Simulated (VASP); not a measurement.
Wanted: the native input for a VASP 6.6.1 run.

```yaml
Task: single point
Functional: LDA
Potentials_or_basis: VASP PAW LDA potentials, release 64 (Be, H)
Cutoff: 520 eV
k_mesh: 5 × 6 × 4
Occupations: fermi-dirac, width 0.05 eV
Spin: no spin polarisation
Dipole_correction: no
Further_INCAR_settings: LREAL = Auto; ALGO = Normal; EDIFF = 1e-06; NBANDS = 30
```

The structure of Be16H (a cell with a defect) lies in POSCAR:

```
Be16H
1.0
   -2.2900000000     -3.9663960000      0.0000000000
    3.4350000000     -1.9831980000      0.0000000000
    0.0000000000      0.0000000000      7.1768600000
Be H
16 1
Direct
    0.7478899176      0.4983306874     -0.0005220946
    0.4993126499      0.3307996996      0.2471784318
    0.7419019250      0.4943995366      0.4969503376
    0.4993594795      0.3301453299      0.7503738404
    0.4992900697      0.0014047335      0.0030089761
    0.2507032063      0.8337214970      0.2507706713
    0.4995824533      0.0015929602      0.5001405907
    0.2566538021      0.8372373237      0.7531299203
    0.2506655672      0.4981464771     -0.0006378834
   -0.0006278023      0.3363986413      0.2479694462
    0.2566402479      0.4948967009      0.4970521927
   -0.0006539214      0.3235212577      0.7531295023
   -0.0006718399     -0.0049264959      0.0020116040
    0.7479715235      0.8335021219      0.2506954295
   -0.0005185137      0.0078729560      0.4971427616
    0.7418119959      0.8376187687      0.7532398570
   -0.0006443986      0.6647933994      0.6244198716
```

The input as run:

INCAR

```
SYSTEM = Be16H
PREC     = Accurate       ! precision mode
ENCUT    = 520            ! plane-wave cutoff, eV
EDIFF    = 1E-6           ! SCF threshold, eV
ISMEAR   = -1             ! smearing method
SIGMA    = 0.05           ! smearing width, eV
LREAL    = Auto         
LASPH    = .TRUE.         ! aspherical terms in the spheres
NELM     = 100            ! most SCF steps
ALGO     = Normal         ! electronic algorithm
ISIF     = 2              ! what is computed and relaxed
LWAVE    = .FALSE.        ! write WAVECAR
LCHARG   = .FALSE.        ! write CHGCAR
NBANDS   = 30             ! bands
```

KPOINTS

```
regular mesh
0
G
  5 6 4
  0 0 0
```

Potentials or basis: VASP PAW LDA potentials, release 64 (Be, H).

The run is started by

```sh
$ cat potpaw_LDA.64/Be/POTCAR potpaw_LDA.64/H/POTCAR > POTCAR
$ mpirun -np 1 vasp_std > vasp.out
```

It gave:

```json
{
 "Pressure": "-5.4 GPa",
 "Largest force": "0.015 eV/Å"
}
```

Run time: 7.4 min on 1 thread of Intel(R) Xeon(R) Platinum 8259CL CPU @ 2.50GHz (Skylake/Cascade Lake), with other jobs on the host, peak memory 0.28 GiB.
